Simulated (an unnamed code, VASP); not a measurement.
## SnO2: VASP beside the unnamed code

```
Sn O
1.0
     4.82779    0.00000    0.00000
     0.00000    4.82781    0.00000
     0.00000    0.00000    3.23790
Sn O
2 4
Cartesian
  2.4139 2.4139 1.6190
  0.0000 0.0000 0.0000
  1.4801 1.4804 0.0000
  3.8940 0.9336 1.6190
  0.9338 3.8943 1.6190
  3.3477 3.3475 0.0000
```

Alike in both runs: task single point; functional PBE; k mesh 6 × 6 × 8; occupations gaussian, width 0.05 eV; no spin polarisation.

|  | VASP | unnamed code |
| --- | --- | --- |
| version | VASP 6.6.1 | unnamed code |
| potentials or method | VASP PAW PBE potentials, release 64 (Sn_d, O) | scalar-relativistic, plane waves, PAW |
| plane-wave cutoff (eV) | 520 | 520 |
| valence electrons in the cell | 52 | 52 |

The unnamed code gave:

```
gap on the k mesh at the Fermi level (eV)                     : 0.68
least direct gap on the mesh (eV)                             : 0.68
pressure (GPa)                                                : 0.0
traceless stress, the component that is largest in VASP (GPa) : 0.00
rms of the force components (eV/Å)                            : 0.000
```

Which values does VASP return?

gap on the k mesh at the Fermi level (eV): 0.67; least direct gap on the mesh (eV): 0.67; pressure (GPa): 0.6; traceless stress, the component that is largest in VASP (GPa): 0.21; rms of the force components (eV/Å): 0.009.

Atom by atom the forces differ by 0.009 eV/Å (rms over components).

Time and hardware:

- unnamed code: 16 s of wall time on 2 threads of an Arm Neoverse N1, started by `dft run input.yaml --threads 2 --pin off --max-ram 4096MiB --backend cpu --events-out ev --progress --plain --runs-dir out`.

Each time is that of a single run on a host shared with other jobs, which can slow it. A time includes anything else that the run computed. The unnamed code was a development build.
